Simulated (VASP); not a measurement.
A run of VASP 6.6.1 is set up as follows.

Contents of INCAR:

```
SYSTEM = Mg33O32
PREC = Accurate
ENCUT = 520
EDIFF = 1E-7
ISMEAR = -1
SIGMA = 0.05
LREAL = Auto
LASPH = .TRUE.
NELM = 100
ALGO = Normal
ISIF = 2
LWAVE = .FALSE.
LCHARG = .FALSE.
GGA = PS
ISYM = 0
NBANDS = 167
```

File KPOINTS:

```
Automatic mesh
0
Gamma
  1 1 1
  0.25 0.25 0.25
```

The input POSCAR:

```
Mg33O32
1.0
    8.4288080000      0.0000000000      0.0000000000
    0.0000000000      8.4288080000      0.0000000000
    0.0000000000      0.0000000000      8.4288080000
O Mg
32 33
Direct
    0.2488710000      0.9984840000      0.9924400000
    0.2421530000      0.0196510000      0.4923190000
    0.2484170000      0.4894750000      0.0030670000
    0.7494010000      0.9946960000      0.9991410000
    0.7429200000      0.9984070000      0.4985590000
    0.7482610000      0.4926530000      0.9979910000
    0.7535640000      0.4893880000      0.4981050000
    0.9976490000      0.2429850000      0.9992570000
    0.9938280000      0.2496790000      0.4986910000
    0.9938620000      0.7435370000      0.9925520000
    0.9740320000      0.7494330000      0.4927190000
    0.4998120000      0.2441300000      0.9978240000
    0.5028780000      0.2391990000      0.4980210000
    0.5029860000      0.7440410000      0.0031380000
    0.5228990000      0.7366780000      0.5050820000
    0.0033290000      0.9891610000      0.2530320000
    0.9966010000      0.9956670000      0.7478400000
    0.9966800000      0.4942970000      0.2463770000
    0.9993960000      0.4922530000      0.7500310000
    0.4980490000      0.9956360000      0.2463250000
    0.5001920000      0.9929500000      0.7498970000
    0.5003150000      0.4922680000      0.2491330000
    0.4961400000      0.4962100000      0.7458750000
    0.2489900000      0.2497160000      0.2435630000
    0.2483270000      0.2392510000      0.7526190000
    0.2424280000      0.7495720000      0.2229540000
    0.2547840000      0.7369590000      0.7718480000
    0.7495310000      0.2429740000      0.2473610000
    0.7480990000      0.2441250000      0.7495280000
    0.7429920000      0.7435530000      0.2436750000
    0.7535960000      0.7440510000      0.7528060000
    0.2546910000      0.4708440000      0.5046960000
    0.3214650000      0.6716700000      0.5707420000
    0.9984110000      0.9939770000      0.9960470000
    0.9782160000      0.0145320000      0.5062880000
    0.9972560000      0.4920270000      0.9978990000
    0.0010990000      0.4970640000      0.4983840000
    0.5003740000      0.9951620000      0.9978310000
    0.4950690000      0.9910160000      0.4982510000
    0.4990970000      0.4932950000      0.0004540000
    0.5173150000      0.4755220000      0.4929240000
    0.2487000000      0.2444320000      0.9977000000
    0.2486950000      0.2450610000      0.4983990000
    0.2486740000      0.7437230000      0.9975050000
    0.1692690000      0.8238920000      0.4185280000
    0.7487200000      0.2436970000      0.9984420000
    0.7480690000      0.2443090000      0.4984050000
    0.7481530000      0.7436820000      0.9979070000
    0.7483970000      0.7437450000      0.4983560000
    0.2565180000      0.0145930000      0.2276480000
    0.2485020000      0.9912190000      0.7447760000
    0.2486370000      0.4972380000      0.2507980000
    0.2431630000      0.4755820000      0.7667400000
    0.7463680000      0.9939720000      0.2481590000
    0.7481640000      0.9951720000      0.7500610000
    0.7482360000      0.4920320000      0.2469690000
    0.7507890000      0.4932890000      0.7488110000
    0.9985000000      0.2461640000      0.2482430000
    0.9971900000      0.2443090000      0.7501380000
    0.9782640000      0.7358200000      0.2277690000
    0.0011650000      0.7437620000      0.7451230000
    0.5004450000      0.2443040000      0.2469060000
    0.4990080000      0.2417170000      0.7487220000
    0.4952520000      0.7437570000      0.2510620000
    0.5173660000      0.7490070000      0.7668300000
```

Potentials or basis: VASP PAW PBE potentials, release 64 (O, Mg).

Command:

```bash
$ cat potpaw_PBE.64/O/POTCAR potpaw_PBE.64/Mg/POTCAR > POTCAR
$ mpirun -np 1 vasp_std > vasp.out
```

(1) Estimate the largest force.

(2) Predict the band gap on the k mesh.

(3) Estimate the pressure.

Results:

(1) 0.037 eV/Å.

(2) 1.15 eV.

(3) 9.1 GPa.

Caveat: the PAW data sets were made with another functional, which shifts forces and pressure a little.

Run time: the PBEsol single point behind this (65 atoms in its input) needed 16 min on one MPI rank of Intel Xeon Platinum 8259CL (Skylake/Cascade Lake). The host was shared with other jobs.
